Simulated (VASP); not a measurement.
# Nb (P6_3/mmc) in VASP: further runs

Nb is run at these levels: PBE; tasks: single point.

Program: VASP 6.6.1. These are calculated values, not measurements. Logs are shortened: lines on timing, memory, paths and dates and some standing lists are left out, and cuts for length are marked.

## (1) The cell of the first run

It takes space group P6_3/mmc (No. 194, hexagonal). The conventional cell has a = 2.866 Å, b = 2.866 Å, c = 10.509 Å, α = 90.00°, β = 90.00°, γ = 120.00°. Within 3.8 Å of Nb (site symmetry -3m) lie 12 Nb at 2.87 to 3.10 Å. Within 3.8 Å of Nb (site symmetry -6m2) lie 12 Nb at 2.87 to 3.10 Å.

This isn't the form of Nb at room conditions, which is bcc.

## (2) Single point, PBE

File INCAR:

```
PREC = Accurate
ENCUT = 520
EDIFF = 1E-6
ISMEAR = -1
SIGMA = 0.1
LREAL = False
LASPH = True
NELM = 60
ALGO = Normal
ISIF = 2
LWAVE = False
LCHARG = False
GGA = PE
NBANDS = 34
```

File KPOINTS:

```
regular mesh
0
Gamma
  17 17 4
```

File POSCAR:

```
Nb
1.0
    2.8660705980      0.0000000000      0.0000000000
   -1.4330352990      2.4820899469      0.0000000000
    0.0000000000      0.0000000000     10.5086643244
Nb
4
Direct
    1.0000000000      1.0000000000      1.0000000000
    1.0000000000      1.0000000000      0.5000000000
    0.3333333333      0.6666666667      0.2500000000
    0.6666666667      0.3333333333      0.7500000000
```

Potentials or basis: VASP PAW PBE potentials, release 64 (Nb_sv).

Run with:

```sh
$ cat potpaw_PBE.64/Nb_sv/POTCAR > POTCAR
$ mpirun -np 1 vasp_std > vasp.out
```

OUTCAR:

```text
PREC = Accurate
   ENCUT = 520
   EDIFF = 1E-6
   ISMEAR = -1
   LREAL = False
   LASPH = True
   NELM = 60
   ISIF = 2
   GGA = PE

 ion  position               nearest neighbor table
   1  0.000  0.000  0.000-
   2  0.000  0.000  0.500-
   3  0.333  0.667  0.250-
   4  0.667  0.333  0.750-

  LATTYP: Found a hexagonal cell.
 ALAT       =     2.8660705980
 C/A-ratio  =     3.6665755309

  Lattice vectors:

 A1 = (   2.8660705980,   0.0000000000,   0.0000000000)
 A2 = (  -1.4330352990,   2.4820899469,   0.0000000000)
 A3 = (   0.0000000000,   0.0000000000,  10.5086643244)

Analysis of symmetry for initial positions (statically):
=====================================================================
 Subroutine PRICEL returns:
 Original cell was already a primitive cell.

 Routine SETGRP: Setting up the symmetry group for a
 hexagonal supercell.

 Subroutine GETGRP returns: Found 24 space group operations
 (whereof 12 operations were pure point group operations)
 out of a pool of 24 trial point group operations.

The static configuration has the point symmetry D_3d.
 The point group associated with its full space group is D_6h.

Analysis of symmetry for dynamics (positions and initial velocities):
=====================================================================
 Subroutine PRICEL returns:
 Original cell was already a primitive cell.

 Routine SETGRP: Setting up the symmetry group for a
 hexagonal supercell.

 Subroutine GETGRP returns: Found 24 space group operations
 (whereof 12 operations were pure point group operations)
 out of a pool of 24 trial point group operations.

The dynamic configuration has the point symmetry D_3d.
 The point group associated with its full space group is D_6h.

 Subroutine INISYM returns: Found 24 space group operations
 (whereof 12 operations are pure point group operations),
 and found     1 'primitive' translations

----------------------------------------------------------------------------------------

[... 87 lines left out ...]
   PREC   = accura    normal or accurate (medium, high low for compatibility)
   ISTART =      0    job   : 0-new  1-cont  2-samecut
   ICHARG =      2    charge: 1-file 2-atom 10-const
   ISPIN  =      1    spin polarized calculation?
   LNONCOLLINEAR =      F non collinear calculations
   LSORBIT =      F    spin-orbit coupling
   LASPH  =      T    aspherical Exc in radial PAW
   ENCUT  =  520.0 eV  38.22 Ry    6.18 a.u.   5.33  5.33 19.54*2*pi/ulx,y,z
   NELM   =     60;   NELMIN=  2; NELMDL= -5     # of ELM steps
   EDIFF  = 0.1E-05   stopping-criterion for ELM
   LREAL  =      F    real-space projection
   EDIFFG = 0.1E-04   stopping-criterion for IOM
   NSW    =      0    number of steps for IOM
   IBRION =     -1    ionic relax: 0-MD 1-quasi-New 2-CG
   NFREE  =      0    steps in history (QN), initial steepest desc. (CG)
   ISIF   =      2    stress and relaxation
   ISYM   =      2    0-nonsym 1-usesym 2-fastsym
   POTIM  = 0.5000    time-step for ionic-motion
   TEBEG  =    0.0;   TEEND  =   0.0 temperature during run
   PSTRESS=    0.0 pullay stress
   NELECT =      52.0000    total number of electrons
   NUPDOWN=      -1.0000    fix difference up-down
   EMIN   =  10.00;   EMAX   =-10.00  energy-range for DOS
   EFERMI =   0.00;   METHOD = LEGACY
   ISMEAR =    -1;   SIGMA  =   0.10  broadening in eV -4-tet -1-fermi 0-gaus
   EFERMI_NEDOS =   21; number of points for ismear=-14 and -15
   IALGO  =     38    algorithm
   IMIX   =      4    mixing-type and parameters
     AMIX     =   0.40;   BMIX     =  1.00
     AMIX_MAG =   1.60;   BMIX_MAG =  1.00
  volume/ion in A,a.u.               =      18.69       126.12
  Fermi-wavevector in a.u.,A,eV,Ry     =   1.450525  2.741095 28.626979  2.104024
  Thomas-Fermi vector in A             =   2.568127
   LORBIT       =      0    0 simple, 1 ext, 2 COOP (PROOUT), +10 PAW based schemes
   GGA     = PE    functional components
   LHFCALC =     F    Hartree Fock is set to
   AEXX    =    0.0000 exact exchange contribution
   IVDW    =     0    specifies the selected vdW correction
   LEPSILON=     F    determine dielectric tensor
   LRPA    =     F    only Hartree local field effects (RPA)
 non-spin polarized calculation
  energy-cutoff  :      520.00
  volume of cell :       74.76
 maximum number of plane-waves:      2055
 NGX is ok and might be reduce to    24

 number of electron      52.0000002 magnetization

 Free energy of the ion-electron system (eV)
  ---------------------------------------------------
  ext. energy  EPLUGINS =         0.00000000
  ---------------------------------------------------
  free energy    TOTEN  =       -39.80763332 eV

  energy without entropy =      -39.62927723  energy(sigma->0) =      -39.71845527

 E-fermi :  11.0019     XC(G=0): -12.2944

 val. band max:       11.0018259279   @ k =   0.1176   0.0588   0.5000
 cond. band min:      11.0044936489   @ k =   0.2353   0.1765   0.5000
 fundamental gap:      0.0026677211
 Fermi energy:        11.0018738329

 k-point     1 :       0.0000    0.0000    0.0000
  band No.  band energies     occupation
      1     -43.7352      2.00000
      2     -43.6873      2.00000
      3     -43.6604      2.00000
      4     -43.6117      2.00000
      5     -20.2017      2.00000
      6     -19.7716      2.00000
[... 877 lines left out ...]
     33      13.7960      0.00000
     34      14.7123      0.00000

 [... further k-points ...]

------------------------ aborting loop because EDIFF is reached ----------------------------------------

  FORCE on cell =-STRESS in cart. coord.  units (eV):
  Direction    XX          YY          ZZ          XY          YZ          ZX
  --------------------------------------------------------------------------------------
  -------------------------------------------------------------------------------------
  Total       -0.0984875     -0.0984875     -0.1896346      0.0000000      0.0000000      0.0000000
  in kB       -2.1107655     -2.1107655     -4.0642114      0.0000000      0.0000000      0.0000000
  external PRESSURE =      -2.7619141 kB  Pullay stress =       0.0000000 kB

 VOLUME and BASIS-vectors are now :
 -----------------------------------------------------------------------------
  energy-cutoff  :      520.00
  volume of cell :       74.76
      direct lattice vectors                 reciprocal lattice vectors
     2.866070598  0.000000000  0.000000000     0.348909758  0.201443143  0.000000000
    -1.433035299  2.482089947  0.000000000     0.000000000  0.402886286  0.000000000
     0.000000000  0.000000000 10.508664324     0.000000000  0.000000000  0.095159572

 POSITION                                       TOTAL-FORCE (eV/Angst)
 -----------------------------------------------------------------------------------
      0.00000      0.00000      0.00000         0.000000      0.000000     -0.000000
      0.00000      0.00000      5.25433         0.000000      0.000000     -0.000000
     -0.00000      1.65473      2.62717        -0.000000      0.000000      0.000000
      1.43304      0.82736      7.88150         0.000000     -0.000000      0.000000
 -----------------------------------------------------------------------------------
    total drift:                               -0.000000      0.000000     -0.000000

  FREE ENERGIE OF THE ION-ELECTRON SYSTEM (eV)
  ---------------------------------------------------
  free  energy   TOTEN  =       -39.8076333201 eV

  energy  without entropy=      -39.6292772279  energy(sigma->0) =      -39.71845527
```

OSZICAR:

```text
N       E                     dE             d eps       ncg     rms          rms(c)
DAV:   1     0.690822306471E+03    0.69082E+03   -0.28798E+04  6740   0.161E+03
DAV:   2     0.146645422354E+02   -0.67616E+03   -0.66131E+03  7670   0.671E+02
DAV:   3    -0.378802961728E+02   -0.52545E+02   -0.50539E+02 11664   0.133E+02
DAV:   4    -0.412524816920E+02   -0.33722E+01   -0.33010E+01 10992   0.316E+01
DAV:   5    -0.414746902200E+02   -0.22221E+00   -0.22104E+00 10960   0.755E+00    0.135E+01
DAV:   6    -0.399548793709E+02    0.15198E+01   -0.31351E+00  9392   0.137E+01    0.468E+00
DAV:   7    -0.397926377680E+02    0.16224E+00   -0.13623E+00 11288   0.807E+00    0.222E+00
DAV:   8    -0.398081235414E+02   -0.15486E-01   -0.31428E-01 10320   0.336E+00    0.182E+00
DAV:   9    -0.398091868607E+02   -0.10633E-02   -0.17549E-01 10954   0.292E+00    0.236E-01
DAV:  10    -0.398075960714E+02    0.15908E-02   -0.13625E-02 10112   0.953E-01    0.776E-02
DAV:  11    -0.398076316603E+02   -0.35589E-04   -0.10860E-03 10892   0.228E-01    0.381E-02
DAV:  12    -0.398076371646E+02   -0.55043E-05   -0.59701E-05 11452   0.660E-02    0.133E-02
DAV:  13    -0.398076334594E+02    0.37052E-05   -0.11398E-05 10406   0.314E-02    0.464E-03
DAV:  14    -0.398076333201E+02    0.13929E-06   -0.73125E-07  5554   0.680E-03
   1 F= -.39807633E+02 E0= -.39718455E+02  d E =-.178356E+00
```

It took 1.7 min on 1 thread of Intel Xeon 6975P-C (Granite Rapids), shared host; peak memory 0.32 GiB.

What came out:

| Item | Value |
| --- | --- |
| Free energy | -39.8076 eV |
| Pressure | -0.3 GPa |
| Band gap on the k mesh | zero (bands 26 and 27 overlap by 1.44 eV) |

Levels at points of the mesh, in eV from the Fermi level:
```csv
k point,band 24,band 25,band 26,band 27,band 28,band 29
"(0.00, 0.00, 0.00)",0.28,0.28,0.39,0.39,0.42,0.57
"(0.00, 0.00, 0.50)",-0.41,0.35,0.35,0.35,0.35,0.60
```

(Part 1 of 2 ends here.)
